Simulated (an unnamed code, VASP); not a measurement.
## Two plane-wave programs on SiSe3Br

```xyz
5
Lattice="3.3316 5.7704 0.0000 -3.3316 5.7704 0.0000 0.0000 0.0000 6.7190" Properties=species:S:1:pos:R:3 pbc="T T T"
Br   -0.0003    3.8471    3.3588
Si    0.0000    0.0000    2.2723
Se   -2.1992    3.8091    1.5724
Se    1.1324    1.9614    1.5724
Se    1.0668    5.7704    1.5724
```

Alike in both runs: task single point; functional r2SCAN; k mesh 3 × 3 × 3; occupations gaussian, width 0.0675 eV; no spin polarisation.

```csv
,VASP,unnamed code
version,VASP 6.6.1,unnamed code
potentials or method,"VASP PAW PBE potentials, release 64 (Br, Si, Se), cutoff 550 eV",PAW plane waves
valence electrons in the cell,29,59
```

|  | VASP | unnamed code | unnamed code less VASP |
| --- | --- | --- | --- |
| gap on the k mesh at the Fermi level (eV) | none | none | - |
| pressure (GPa) | -2.6 | -2.6 | +0.02 |
| traceless stress, the component that is largest in VASP (GPa) | 2.00 | 1.99 | -0.013 |
| rms of the force components (eV/Å) | 1.095 | 1.093 | -0.0027 |

VASP's potentials were made for PBE, not for r2SCAN. Atom by atom the forces differ by 0.003 eV/Å (rms over components). A gap of «none» marks a metal or a gap that the smearing closes. The functional is the same, so the differences come from potentials, cutoffs and numerics. VASP's potentials hold 29 valence electrons a cell and the unnamed code's 59, so a difference there can come from the potentials and not from the codes. The unnamed code's warnings: structure snapped to symmetry.

The k mesh is coarse, so the values compare programs but aren't converged.

Time and hardware:

- unnamed code: 26 s of wall time on 1 thread of an Arm Neoverse V2, started by `dft run input.yaml --threads 1 --pin off --max-ram 2560MiB --backend cpu --events-out ev --progress --plain --runs-dir out`.

Each time is that of a single run on a host shared with other jobs, which can slow it. A run may also have computed things that aren't shown. The unnamed code was a development build. These times show the scale of the cost.
